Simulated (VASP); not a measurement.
# In3Sb (I4/mmm) in VASP: notebook

In3Sb is run at these levels: PBE; tasks: single point.

Everything below comes from runs of VASP 6.6.1. Logs are shortened: lines on timing, memory, paths and dates and some standing lists are left out, and cuts for length are marked.

**1. The cell of the first run**

Symmetry: I4/mmm, No. 139, tetragonal system. The conventional cell has a = 4.954 Å, b = 4.954 Å, c = 9.170 Å, α = 90.00°, β = 90.00°, γ = 90.00°. In (site symmetry -4m2) has 8 In at 3.38 to 3.50 Å and 4 Sb at 3.38 Å within 4.4 Å. Within 4.4 Å of In (site symmetry 4/mmm) lie 8 In at 3.38 Å and 4 Sb at 3.50 Å. Sb (site symmetry 4/mmm) has 12 In at 3.38 to 3.50 Å within 4.4 Å.

The cell was generated, and may not be a known phase.

**2. Single point, PBE**

The input, INCAR:

```
SYSTEM = In3Sb
PREC = Accurate
ENCUT = 500
EDIFF = 1E-6
ISMEAR = 0
SIGMA = 0.1
LREAL = .FALSE.
LASPH = .TRUE.
NELM = 120
ALGO = Normal
ISIF = 2
LWAVE = .FALSE.
LCHARG = .TRUE.
GGA = PE
LELF = .TRUE.
LVHAR = .TRUE.
NBANDS = 30
GGA_COMPAT = .FALSE.
```

The input, KPOINTS:

```
Automatic mesh
0
G
  6 6 6
  0 0 0
```

The input, POSCAR:

```
In3Sb
1.0
   -2.4771524000      2.4771524000      4.5851318000
    2.4771524000     -2.4771524000      4.5851318000
    2.4771524000      2.4771524000     -4.5851318000
In Sb
3 1
Direct
    0.7500000000      0.2500000000      0.5000000000
    0.2500000000      0.7500000000      0.5000000000
    0.0000000000      0.0000000000      0.0000000000
    0.5000000000      0.5000000000      0.0000000000
```

Potentials or basis: VASP PAW PBE potentials, release 64 (In_d, Sb).

Launch:

```sh
$ cat potpaw_PBE.64/In_d/POTCAR potpaw_PBE.64/Sb/POTCAR > POTCAR
$ mpirun -np 1 vasp_std > vasp.out
```

OUTCAR:

```text
SYSTEM = In3Sb
   PREC = Accurate
   ENCUT = 500
   EDIFF = 1E-6
   ISMEAR = 0
   LREAL = .FALSE.
   LASPH = .TRUE.
   NELM = 120
   ISIF = 2
   GGA = PE

 ion  position               nearest neighbor table
   1  0.750  0.250  0.500-   3 3.38   4 3.38   3 3.38   4 3.38   4 3.38   3 3.38   4 3.38   3 3.38
                             2 3.50   2 3.50   2 3.50   2 3.50
   2  0.250  0.750  0.500-   3 3.38   4 3.38   3 3.38   4 3.38   3 3.38   4 3.38   3 3.38   4 3.38
                             1 3.50   1 3.50   1 3.50   1 3.50
   3  0.000  0.000  0.000-   1 3.38   2 3.38   1 3.38   2 3.38   1 3.38   2 3.38   1 3.38   2 3.38
                             4 3.50   4 3.50   4 3.50   4 3.50
   4  0.500  0.500  0.000-   1 3.38   2 3.38   1 3.38   2 3.38   2 3.38   1 3.38   2 3.38   1 3.38
                             3 3.50   3 3.50   3 3.50   3 3.50

  LATTYP: Found a body centered tetragonal cell.
 ALAT       =     4.9543048000
 C/A-ratio  =     1.8509687979

  Lattice vectors:

 A1 = (  -2.4771524000,   2.4771524000,   4.5851318000)
 A2 = (   2.4771524000,  -2.4771524000,   4.5851318000)
 A3 = (   2.4771524000,   2.4771524000,  -4.5851318000)

Analysis of symmetry for initial positions (statically):
=====================================================================
 Subroutine PRICEL returns:
 Original cell was already a primitive cell.

 Routine SETGRP: Setting up the symmetry group for a
 body centered tetragonal supercell.

 Subroutine GETGRP returns: Found 16 space group operations
 (whereof 16 operations were pure point group operations)
 out of a pool of 16 trial point group operations.

The static configuration has the point symmetry D_4h.

Analysis of symmetry for dynamics (positions and initial velocities):
=====================================================================
 Subroutine PRICEL returns:
 Original cell was already a primitive cell.

 Routine SETGRP: Setting up the symmetry group for a
 body centered tetragonal supercell.

 Subroutine GETGRP returns: Found 16 space group operations
 (whereof 16 operations were pure point group operations)
 out of a pool of 16 trial point group operations.

The dynamic configuration has the point symmetry D_4h.

 Subroutine INISYM returns: Found 16 space group operations
 (whereof 16 operations are pure point group operations),
 and found     1 'primitive' translations

----------------------------------------------------------------------------------------

                                     Primitive cell

[... 94 lines left out ...]
   EDIFF  = 0.1E-05   stopping-criterion for ELM
   LREAL  =      F    real-space projection
   EDIFFG = 0.1E-04   stopping-criterion for IOM
   NSW    =      0    number of steps for IOM
   IBRION =     -1    ionic relax: 0-MD 1-quasi-New 2-CG
   NFREE  =      0    steps in history (QN), initial steepest desc. (CG)
   ISIF   =      2    stress and relaxation
   ISYM   =      2    0-nonsym 1-usesym 2-fastsym
   POTIM  = 0.5000    time-step for ionic-motion
   TEBEG  =    0.0;   TEEND  =   0.0 temperature during run
   PSTRESS=    0.0 pullay stress
   NELECT =      44.0000    total number of electrons
   NUPDOWN=      -1.0000    fix difference up-down
   EMIN   =  10.00;   EMAX   =-10.00  energy-range for DOS
   EFERMI =   0.00;   METHOD = LEGACY
   ISMEAR =     0;   SIGMA  =   0.10  broadening in eV -4-tet -1-fermi 0-gaus
   EFERMI_NEDOS =   21; number of points for ismear=-14 and -15
   IALGO  =     38    algorithm
   IMIX   =      4    mixing-type and parameters
     AMIX     =   0.40;   BMIX     =  1.00
     AMIX_MAG =   1.60;   BMIX_MAG =  1.00
  volume/ion in A,a.u.               =      28.14       189.87
  Fermi-wavevector in a.u.,A,eV,Ry     =   1.197071  2.262136 19.496868  1.432979
  Thomas-Fermi vector in A             =   2.332995
   LORBIT       =      0    0 simple, 1 ext, 2 COOP (PROOUT), +10 PAW based schemes
   GGA     = PE    functional components
   LHFCALC =     F    Hartree Fock is set to
   AEXX    =    0.0000 exact exchange contribution
   IVDW    =     0    specifies the selected vdW correction
   LEPSILON=     F    determine dielectric tensor
   LRPA    =     F    only Hartree local field effects (RPA)
 non-spin polarized calculation
 Gauss-broadening in eV      SIGMA  =   0.10
  energy-cutoff  :      500.00
  volume of cell :      112.54
 maximum number of plane-waves:      2873
   NGX = 21   NGY = 21   NGZ = 21

 number of electron      43.9999975 magnetization

 Free energy of the ion-electron system (eV)
  ---------------------------------------------------
  ext. energy  EPLUGINS =         0.00000000
  ---------------------------------------------------
  free energy    TOTEN  =       -11.74938942 eV

  energy without entropy =      -11.73832242  energy(sigma->0) =      -11.74385592

 E-fermi :   6.9686     XC(G=0):  -9.9332

 val. band max:        6.9596260883   @ k =  -0.3333   0.1667   0.0000
 cond. band min:       6.9747757363   @ k =  -0.1667   0.1667   0.1667
 fundamental gap:      0.0151496480
 Fermi energy:         6.9685777664

 k-point     1 :       0.0000    0.0000    0.0000
  band No.  band energies     occupation
      1      -7.6325      2.00000
      2      -7.5883      2.00000
      3      -7.5694      2.00000
      4      -7.5694      2.00000
      5      -7.5334      2.00000
      6      -7.5194      2.00000
[... 781 lines left out ...]
     29      12.3429      0.00000
     30      12.9783      0.00000

 [... further k-points ...]

------------------------ aborting loop because EDIFF is reached ----------------------------------------

  FORCE on cell =-STRESS in cart. coord.  units (eV):
  Direction    XX          YY          ZZ          XY          YZ          ZX
  --------------------------------------------------------------------------------------
  -------------------------------------------------------------------------------------
  Total       -0.1977233     -0.1977233      0.6271146      0.0000000      0.0000000     -0.0000000
  in kB       -2.8148231     -2.8148231      8.9277135      0.0000000      0.0000000     -0.0000000
  external PRESSURE =       1.0993558 kB  Pullay stress =       0.0000000 kB

 VOLUME and BASIS-vectors are now :
 -----------------------------------------------------------------------------
  energy-cutoff  :      500.00
  volume of cell :      112.54
      direct lattice vectors                 reciprocal lattice vectors
    -2.477152400  2.477152400  4.585131800     0.000000000  0.201844666  0.109048119
     2.477152400 -2.477152400  4.585131800     0.201844666  0.000000000  0.109048119
     2.477152400  2.477152400 -4.585131800     0.201844666  0.201844666  0.000000000

 POSITION                                       TOTAL-FORCE (eV/Angst)
 -----------------------------------------------------------------------------------
     -0.00000      2.47715      2.29257         0.000000     -0.000000      0.000000
      2.47715     -0.00000      2.29257        -0.000000     -0.000000     -0.000000
      0.00000      0.00000      0.00000        -0.000000      0.000000     -0.000000
      0.00000      0.00000      4.58513        -0.000000      0.000000     -0.000000
 -----------------------------------------------------------------------------------
    total drift:                               -0.000000     -0.000000      0.000000

  FREE ENERGIE OF THE ION-ELECTRON SYSTEM (eV)
  ---------------------------------------------------
  free  energy   TOTEN  =       -11.7493894179 eV

  energy  without entropy=      -11.7383224201  energy(sigma->0) =      -11.74385592
```

stdout:

```text
POSCAR found type information on POSCAR InSb
 POSCAR found :  2 types and       4 ions
 scaLAPACK will be used
 LDA part: xc-table for (Slater+PW92), standard interpolation
 POSCAR, INCAR and KPOINTS ok, starting setup
 FFT: planning ... GRIDC
 FFT: planning ... GRID_SOFT
 FFT: planning ... GRID
 WAVECAR not read
 entering main loop
```

It took 1.8 min on 1 thread of Oxide Virtual Turin-like, shared host; peak memory 0.26 GiB.

What came out:

```yaml
Free_energy: -11.7494 eV
Pressure: 0.1 GPa
Band_gap_on_the_k_mesh: zero (bands 22 and 23 overlap by 2.49 eV)
```

Levels at points of the mesh, in eV from the Fermi level:
| k point | band 19 | band 20 | band 21 | band 22 | band 23 | band 24 | band 25 | band 26 |
| --- | --- | --- | --- | --- | --- | --- | --- | --- |
| (0.00, 0.00, 0.00) | -2.02 | -1.67 | -1.61 | -1.61 | -0.21 | -0.21 | 0.36 | 0.80 |
| (0.50, 0.00, 0.00) | -3.69 | -1.44 | -1.07 | -0.74 | -0.03 | 1.35 | 2.59 | 3.16 |
| (0.50, 0.50, 0.00) | -4.37 | -3.93 | -3.65 | 0.84 | 0.89 | 1.29 | 1.93 | 4.59 |
| (0.50, 0.50, 0.50) | -3.05 | -3.05 | -2.74 | 1.66 | 2.82 | 2.82 | 4.02 | 4.66 |

Caveat: spin-orbit coupling is left out, which moves the levels of the heavy elements.

**3. Single point, PBE**

The input, INCAR:

```
SYSTEM = In3Sb
PREC     = Accurate       ! precision mode
ENCUT    = 500            ! plane-wave cutoff, eV
EDIFF    = 1E-6           ! SCF threshold, eV
ISMEAR   = 0              ! smearing method
SIGMA    = 0.1            ! smearing width, eV
LREAL    = .FALSE.        ! projectors in reciprocal space
LASPH    = .TRUE.         ! aspherical terms in the spheres
NELM     = 120            ! most SCF steps
ALGO     = Normal         ! electronic algorithm
ISIF     = 2              ! what is computed and relaxed
LWAVE    = .FALSE.        ! write WAVECAR
LCHARG   = .TRUE.         ! write CHGCAR
GGA      = PE             ! functional
LELF     = .TRUE.         ! ELF
LVHAR    = .TRUE.       
NBANDS   = 30             ! bands
GGA_COMPAT= .FALSE.
```

The input, KPOINTS:

```
Automatic mesh
0
G
  14 14 14
  0 0 0
```

POSCAR is that of step 2.

Potentials or basis: VASP PAW PBE potentials, release 64 (In_d, Sb).

Launch:

```sh
$ cat potpaw_PBE.64/In_d/POTCAR potpaw_PBE.64/Sb/POTCAR > POTCAR
$ mpirun -np 1 vasp_std > vasp.out
```

Wall time 12 min (1 thread of Oxide Virtual Turin-like, shared host); peak memory 0.7 GiB.

Results (log left out):

| Property | Result |
| --- | --- |
| Free energy | -11.7329 eV |
| Pressure | -0.1 GPa |
| Band gap on the k mesh | zero (bands 22 and 23 overlap by 3.05 eV) |

Levels at points of the mesh, in eV from the Fermi level:
| k point | band 18 | band 19 | band 20 | band 21 | band 22 | band 23 | band 24 | band 25 | band 26 | band 27 |
| --- | --- | --- | --- | --- | --- | --- | --- | --- | --- | --- |
| (0.00, 0.00, 0.00) | -2.55 | -2.11 | -1.75 | -1.68 | -1.68 | -0.30 | -0.30 | 0.27 | 0.72 | 2.50 |
| (0.50, 0.00, 0.00) | -4.72 | -3.77 | -1.52 | -1.15 | -0.82 | -0.12 | 1.27 | 2.50 | 3.07 | 3.60 |
| (0.50, 0.50, 0.00) | -5.19 | -4.46 | -4.01 | -3.73 | 0.76 | 0.81 | 1.20 | 1.84 | 4.51 | 5.39 |
| (0.50, 0.50, 0.50) | -4.46 | -3.13 | -3.13 | -2.83 | 1.59 | 2.74 | 2.74 | 3.94 | 4.58 | 4.76 |

Caveat: spin-orbit coupling is left out, which moves the levels of the heavy elements.
